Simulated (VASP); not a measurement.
# Hg (P6_3/mmc) in VASP: relaxation of cell and atoms with BLYP

Aim: the relaxation of cell and atoms of Hg with BLYP.

Everything below comes from runs of VASP 6.6.1. Logs are shortened: lines on timing, memory, paths and dates and some standing lists are left out, and cuts for length are marked.

## (1) The cell of the first run

It takes space group P6_3/mmc (No. 194, hexagonal). The conventional cell has a = 3.195 Å, b = 3.195 Å, c = 10.436 Å, α = 90.00°, β = 90.00°, γ = 120.00°. Hg (site symmetry -3m) has 12 Hg at 3.20 Å within 4.2 Å. Within 4.2 Å of Hg (site symmetry -6m2) lie 12 Hg at 3.20 Å.

## (2) Relaxation of cell and atoms, BLYP

File INCAR:

```
PREC = Accurate
ENCUT = 550
EDIFF = 1E-7
ISMEAR = -1
SIGMA = 0.1
LREAL = F
LASPH = T
NELM = 120
ALGO = Normal
ISIF = 3
LWAVE = F
LCHARG = F
GGA = B5
ALDAX = 1.0
AGGAX = 1.0
AGGAC = 1.0
ALDAC = 0.0
IBRION = 2
NSW = 80
EDIFFG = -0.01
GGA_COMPAT = F
NELMIN = 4
```

File KPOINTS:

```
Automatic mesh
0
Gamma
  11 11 3
```

File POSCAR:

```
Hg
1.0
    3.1954827370      0.0000000000      0.0000000000
   -1.5977413685      2.7673692276      0.0000000000
    0.0000000000      0.0000000000     10.4364466190
Hg
4
Direct
    0.0000000000      0.0000000000      0.0000000000
    0.0000000000      0.0000000000      0.5000000000
    0.3333333333      0.6666666667      0.2500000000
    0.6666666667      0.3333333333      0.7500000000
```

Potentials or basis: VASP PAW PBE potentials, release 64 (Hg_sv_GW).

Started as:

```sh
cat potpaw_PBE.64/Hg_sv_GW/POTCAR > POTCAR
mpirun -np 1 vasp_std > vasp.out
```

OUTCAR:

```text
PREC = Accurate
   ENCUT = 550
   EDIFF = 1E-7
   ISMEAR = -1
   LREAL = F
   LASPH = T
   NELM = 120
   ISIF = 3
   GGA = B5
   IBRION = 2
   NSW = 80
   EDIFFG = -0.01
   NELMIN = 4

 ion  position               nearest neighbor table
   1  0.000  0.000  0.000-   3 3.20   4 3.20   4 3.20   3 3.20   4 3.20   3 3.20
   2  0.000  0.000  0.500-   3 3.20   4 3.20   4 3.20   3 3.20   4 3.20   3 3.20
   3  0.333  0.667  0.250-   1 3.20   2 3.20   1 3.20   2 3.20   1 3.20   2 3.20
   4  0.667  0.333  0.750-   1 3.20   2 3.20   1 3.20   2 3.20   1 3.20   2 3.20

  LATTYP: Found a hexagonal cell.
 ALAT       =     3.1954827370
 C/A-ratio  =     3.2660000000

  Lattice vectors:

 A1 = (   3.1954827370,   0.0000000000,   0.0000000000)
 A2 = (  -1.5977413685,   2.7673692276,   0.0000000000)
 A3 = (   0.0000000000,   0.0000000000,  10.4364466190)

Analysis of symmetry for initial positions (statically):
=====================================================================
 Subroutine PRICEL returns:
 Original cell was already a primitive cell.

 Routine SETGRP: Setting up the symmetry group for a
 hexagonal supercell.

 Subroutine GETGRP returns: Found 24 space group operations
 (whereof 12 operations were pure point group operations)
 out of a pool of 24 trial point group operations.

The static configuration has the point symmetry D_3d.
 The point group associated with its full space group is D_6h.

Analysis of symmetry for dynamics (positions and initial velocities):
=====================================================================
 Subroutine PRICEL returns:
 Original cell was already a primitive cell.

 Routine SETGRP: Setting up the symmetry group for a
 hexagonal supercell.

 Subroutine GETGRP returns: Found 24 space group operations
 (whereof 12 operations were pure point group operations)
 out of a pool of 24 trial point group operations.

The dynamic configuration has the point symmetry D_3d.
 The point group associated with its full space group is D_6h.

 Subroutine INISYM returns: Found 24 space group operations
 (whereof 12 operations are pure point group operations),
 and found     1 'primitive' translations

----------------------------------------------------------------------------------------

                                     Primitive cell

  volume of cell :      92.2903

  direct lattice vectors                    reciprocal lattice vectors
     3.195482737  0.000000000  0.000000000     0.312941763  0.180677011  0.000000000
    -1.597741368  2.767369228  0.000000000     0.000000000  0.361354022  0.000000000
     0.000000000  0.000000000 10.436446619     0.000000000  0.000000000  0.095818053

  length of vectors
     3.195482737  3.195482737 10.436446619     0.361354022  0.361354022  0.095818053

  position of ions in fractional coordinates (direct lattice)
     0.000000000  0.000000000  0.000000000
     0.000000000  0.000000000  0.500000000
     0.333333333  0.666666667  0.250000000
     0.666666667  0.333333333  0.750000000

  ion indices of the primitive-cell ions
   primitive index   ion index
                 1           1
                 2           2
                 3           3
                 4           4

----------------------------------------------------------------------------------------

 KPOINTS: Automatic mesh

Automatic generation of k-mesh.
 Grid dimensions read from file:
 generate k-points for:   11   11    3

 Generating k-lattice:

  Cartesian coordinates                     Fractional coordinates (reciprocal lattice)
     0.028449251  0.016425183  0.000000000     0.090909091 -0.000000000  0.000000000
     0.000000000  0.032850366  0.000000000     0.000000000  0.090909091  0.000000000
     0.000000000  0.000000000  0.031939351     0.000000000  0.000000000  0.333333333

  Length of vectors
     0.032850366  0.032850366  0.031939351

  Shift w.r.t. Gamma in fractional coordinates (k-lattice)
     0.000000000  0.000000000  0.000000000

 Subroutine IBZKPT returns following result:
 ===========================================

 Found     32 irreducible k-points:

 Following reciprocal coordinates:
            Coordinates               Weight
  0.000000  0.000000  0.000000      1.000000
  0.090909  0.000000  0.000000      6.000000
  0.181818  0.000000  0.000000      6.000000
  0.272727 -0.000000  0.000000      6.000000
  0.363636  0.000000  0.000000      6.000000
  0.454545  0.000000  0.000000      6.000000
[... 16 lines left out ...]
  0.090909  0.090909  0.333333     12.000000
  0.181818  0.090909  0.333333     24.000000
 [... further k-points ...]
   k-points           NKPTS =     32   k-points in BZ     NKDIM =     32   number of bands    NBANDS=     48
   number of dos      NEDOS =    301   number of ions     NIONS =      4
   total plane-waves  NPLWV =  46080
   dimension x,y,z NGX =    24 NGY =   24 NGZ =   80
   dimension x,y,z NGXF=    48 NGYF=   48 NGZF=  160
   ions per type =               4
   NGX,Y,Z   is equivalent  to a cutoff of  12.49, 12.49, 12.74 a.u.
   NGXF,Y,Z  is equivalent  to a cutoff of  24.97, 24.97, 25.49 a.u.
 SYSTEM =  unknown system
   PREC   = accura    normal or accurate (medium, high low for compatibility)
   ISTART =      0    job   : 0-new  1-cont  2-samecut
   ICHARG =      2    charge: 1-file 2-atom 10-const
   ISPIN  =      1    spin polarized calculation?
   LNONCOLLINEAR =      F non collinear calculations
   LSORBIT =      F    spin-orbit coupling
   LASPH  =      T    aspherical Exc in radial PAW
   ENCUT  =  550.0 eV  40.42 Ry    6.36 a.u.   6.11  6.11 19.96*2*pi/ulx,y,z
   NELM   =    120;   NELMIN=  4; NELMDL= -5     # of ELM steps
   EDIFF  = 0.1E-06   stopping-criterion for ELM
   LREAL  =      F    real-space projection
   EDIFFG = -.1E-01   stopping-criterion for IOM
   NSW    =     80    number of steps for IOM
   IBRION =      2    ionic relax: 0-MD 1-quasi-New 2-CG
   NFREE  =      1    steps in history (QN), initial steepest desc. (CG)
   ISIF   =      3    stress and relaxation
   ISYM   =      2    0-nonsym 1-usesym 2-fastsym
   POTIM  = 0.5000    time-step for ionic-motion
   TEBEG  =    0.0;   TEEND  =   0.0 temperature during run
   PSTRESS=    0.0 pullay stress
   NELECT =      80.0000    total number of electrons
   NUPDOWN=      -1.0000    fix difference up-down
   EMIN   =  10.00;   EMAX   =-10.00  energy-range for DOS
   EFERMI =   0.00;   METHOD = LEGACY
   ISMEAR =    -1;   SIGMA  =   0.10  broadening in eV -4-tet -1-fermi 0-gaus
   EFERMI_NEDOS =   21; number of points for ismear=-14 and -15
   IALGO  =     38    algorithm
   IMIX   =      4    mixing-type and parameters
     AMIX     =   0.40;   BMIX     =  1.00
     AMIX_MAG =   1.60;   BMIX_MAG =  1.00
  volume/ion in A,a.u.               =      23.07       155.70
  Fermi-wavevector in a.u.,A,eV,Ry     =   1.560940  2.949748 33.151034  2.436532
  Thomas-Fermi vector in A             =   2.664078
   LORBIT       =      0    0 simple, 1 ext, 2 COOP (PROOUT), +10 PAW based schemes
   GGA     = B5    functional components
   LHFCALC =     F    Hartree Fock is set to
   AEXX    =    0.0000 exact exchange contribution
   IVDW    =     0    specifies the selected vdW correction
   LEPSILON=     F    determine dielectric tensor
   LRPA    =     F    only Hartree local field effects (RPA)
 conjugate gradient relaxation of ions
 non-spin polarized calculation
  energy-cutoff  :      550.00
  volume of cell :       92.29
 maximum number of plane-waves:      2730
   NGX = 13   NGY = 13   NGZ = 39

--------------------------------------- Ionic step        1  -------------------------------------------

 number of electron      80.0000045 magnetization

 Free energy of the ion-electron system (eV)
  ---------------------------------------------------
  ext. energy  EPLUGINS =         0.00000000
  ---------------------------------------------------
  free energy    TOTEN  =         1.89894102 eV

  energy without entropy =        1.93690135  energy(sigma->0) =        1.91792118

 E-fermi :   6.5674     XC(G=0): -10.8849

 val. band max:        6.5492819802   @ k =   0.1818   0.0000   0.0000
 cond. band min:       6.5813313006   @ k =   0.3636   0.0000   0.0000
 fundamental gap:      0.0320493204
 Fermi energy:         6.5674296971

 k-point     1 :       0.0000    0.0000    0.0000
  band No.  band energies     occupation
      1    -107.6923      2.00000
      2    -107.6923      2.00000
      3    -107.6777      2.00000
      4    -107.6777      2.00000
      5     -56.3315      2.00000
      6     -56.3161      2.00000
[... 1213 lines left out ...]
     47      16.0557      0.00000
     48      17.0409      0.00000

 [... further k-points ...]

------------------------ aborting loop because EDIFF is reached ----------------------------------------

  FORCE on cell =-STRESS in cart. coord.  units (eV):
  Direction    XX          YY          ZZ          XY          YZ          ZX
  --------------------------------------------------------------------------------------
  -------------------------------------------------------------------------------------
  Total        7.0445653      7.0445653      7.2596965      0.0000000     -0.0000000      0.0000000
  in kB      122.2949553    122.2949553    126.0296732      0.0000000     -0.0000000      0.0000000
  external PRESSURE =     123.5398613 kB  Pullay stress =       0.0000000 kB
[... 95 lines left out ...]
  FREE ENERGIE OF THE ION-ELECTRON SYSTEM (eV)
  ---------------------------------------------------
  free  energy   TOTEN  =         0.8315034873 eV

  energy  without entropy=        0.8356829846  energy(sigma->0) =        0.83359324

[... ionic steps 4 to 9 ...]

--------------------------------------- Ionic step       10  -------------------------------------------

 number of electron      80.0000006 magnetization

------------------------ aborting loop because EDIFF is reached ----------------------------------------

  FORCE on cell =-STRESS in cart. coord.  units (eV):
  Direction    XX          YY          ZZ          XY          YZ          ZX
  --------------------------------------------------------------------------------------
  -------------------------------------------------------------------------------------
  Total       -0.0799607     -0.0799607     -0.0082961      0.0000000     -0.0000000      0.0000000
  in kB       -0.9622207     -0.9622207     -0.0998322      0.0000000     -0.0000000      0.0000000
  external PRESSURE =      -0.6747578 kB  Pullay stress =       0.0000000 kB
[... 61 lines left out ...]
  energy  without entropy=        0.8174451940  energy(sigma->0) =        0.81679499

--------------------------------------- Ionic step       12  -------------------------------------------

 number of electron      79.9999987 magnetization

 Free energy of the ion-electron system (eV)
  ---------------------------------------------------
  ext. energy  EPLUGINS =         0.00000000
  ---------------------------------------------------
  free energy    TOTEN  =         0.81604582 eV

  energy without entropy =        0.81746889  energy(sigma->0) =        0.81675736

 E-fermi :   2.8822     XC(G=0):  -8.9122

 val. band max:        2.3827807561   @ k =   0.2727   0.1818   0.0000
 cond. band min:       3.1142281542   @ k =   0.0000   0.0000   0.0000
 fundamental gap:      0.7314473982
 Fermi energy:         2.8822343681

 k-point     1 :       0.0000    0.0000    0.0000
  band No.  band energies     occupation
      1    -110.4627      2.00000
      2    -110.4624      2.00000
      3    -110.4603      2.00000
      4    -110.4601      2.00000
      5     -59.0974      2.00000
      6     -59.0940      2.00000
[... 1213 lines left out ...]
     47      10.6254      0.00000
     48      11.2659      0.00000

 [... further k-points ...]

------------------------ aborting loop because EDIFF is reached ----------------------------------------

  FORCE on cell =-STRESS in cart. coord.  units (eV):
  Direction    XX          YY          ZZ          XY          YZ          ZX
  --------------------------------------------------------------------------------------
  -------------------------------------------------------------------------------------
  Total       -0.0105613     -0.0105613     -0.0075769      0.0000000     -0.0000000      0.0000000
  in kB       -0.1277456     -0.1277456     -0.0916466      0.0000000     -0.0000000      0.0000000
  external PRESSURE =      -0.1157126 kB  Pullay stress =       0.0000000 kB
[... 19 lines left out ...]
  FREE ENERGIE OF THE ION-ELECTRON SYSTEM (eV)
  ---------------------------------------------------
  free  energy   TOTEN  =         0.8160458207 eV

  energy  without entropy=        0.8174688945  energy(sigma->0) =        0.81675736

 reached required accuracy - stopping structural energy minimisation
```

It took 18 min on 1 thread of Intel Xeon Platinum 8488C (Sapphire Rapids), shared host; peak memory 0.29 GiB.

Results:

- Free energy: 0.8160 eV
- Relaxed volume: 33.11 Å³/atom
- Relaxed cell: a = 3.626 Å, b = 3.626 Å, c = 11.634 Å, α = 90.00°, β = 90.00°, γ = 120.00°
- Space group after relaxing (to 0.1 Å): P6_3/mmc (No. 194)
- Energy gained by relaxing: 270.7 meV/atom
- Ionic steps: 12
- Pressure after relaxing: 0.0 GPa
- Band gap on the k mesh: 0.73 eV (least direct gap 1.28 eV)

Step by step:
```csv
step,energy change (eV),largest force (eV/Å),pressure (GPa),volume (Å³)
1,0.0000,0.0000,12.35,92.29
2,-1.0002,0.0000,2.08,118.15
3,-1.0674,0.0000,0.72,126.01
4,-1.0590,0.0000,-0.62,142.77
5,-1.0805,0.0000,-0.16,134.35
6,-1.0813,0.0000,0.02,132.11
7,-1.0813,0.0000,-0.06,133.01
8,-1.0817,0.0000,-0.06,133.03
9,-1.0825,0.0000,-0.07,133.07
10,-1.0826,0.0000,-0.07,133.14
11,-1.0828,0.0000,-0.07,133.11
12,-1.0829,0.0000,-0.01,132.46
```

Final structure:
```xyz
4
Lattice="3.6258 0.0000 0.0000 -1.8129 3.1400 0.0000 0.0000 0.0000 11.6344" Properties=species:S:1:pos:R:3 pbc="T T T"
Hg   -1.8129    3.1400   11.6344
Hg   -1.8129    3.1400    5.8172
Hg    0.0000    2.0934    2.9086
Hg    1.8129    1.0467    8.7258
```

Levels at points of the mesh, in eV from the valence-band top:
```csv
k point,band 37,band 38,band 39,band 40,band 41,band 42,band 43,band 44
"(0.00, 0.00, 0.00)",-4.76,-4.39,-4.39,-1.18,0.73,6.33,6.34,10.43
```

Caveat: the volume moved by over 15 % at a fixed basis, so the end points are rough; the PAW data sets were made with another functional, which shifts forces and pressure a little; spin-orbit coupling is left out, which moves the levels of the heavy elements. A k mesh can miss the band edges.
